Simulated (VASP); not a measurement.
A run of VASP 6.6.1 is set up as follows.

INCAR

```
SYSTEM = SmZn3I2
PREC = Accurate
ENCUT = 500
EDIFF = 1E-6
ISMEAR = 0
SIGMA = 0.1
LREAL = .FALSE.
LASPH = .TRUE.
NELM = 200
ALGO = Normal
ISIF = 2
LWAVE = .FALSE.
LCHARG = .FALSE.
GGA = PE
NBANDS = 40
GGA_COMPAT = .FALSE.
LMAXMIX = 6
```

The input KPOINTS:

```
Automatic mesh
0
G
  6 6 6
  0 0 0
```

POSCAR

```
SmZn3I2
1.0
    2.9075147663      1.6786544330      5.3078484145
   -2.9075147663      1.6786544330      5.3078484145
    0.0000000000     -3.3573088660      5.3078484145
Sm Zn I
1 3 2
Direct
    0.0000000000      0.0000000000      0.0000000000
    0.0000000000      0.5000000000      0.0000000000
    0.5000000000      0.0000000000      0.0000000000
    0.0000000000      0.0000000000      0.5000000000
    0.6297693228      0.6297693228      0.6297693228
    0.3702306772      0.3702306772      0.3702306772
```

Potentials or basis: VASP PAW PBE potentials, release 64 (Sm_3, Zn, I), 4f in core.

Launch:

```sh
$ cat potpaw_PBE.64/Sm_3/POTCAR potpaw_PBE.64/Zn/POTCAR potpaw_PBE.64/I/POTCAR > POTCAR
$ mpirun -np 1 vasp_std > vasp.out
```

Q: Predict the largest force.

A: 0.006 eV/Å.

Q: What does it give for the band gap on the k mesh?

A: Zero (an odd number of electrons rules out a gap without spin polarisation).

Q: Estimate the pressure.

A: 0.2 GPa.

Stress tensor (GPa, compression positive):
```
0.19 0.00 0.00
0.00 0.19 0.00
0.00 0.00 0.29
```

Caveat: spin-orbit coupling is left out, which moves the levels of the heavy elements; the 4f electrons are frozen in the core, so they carry no moment and show no levels; the run has no spin polarisation. Spin polarisation is off, so any magnetic state and its effect on volume and gap are missing.

The PBE single point behind this (6 atoms in its input) took 1.8 min on one MPI rank of Intel Xeon 6975P-C (Granite Rapids). The host was shared with other jobs.
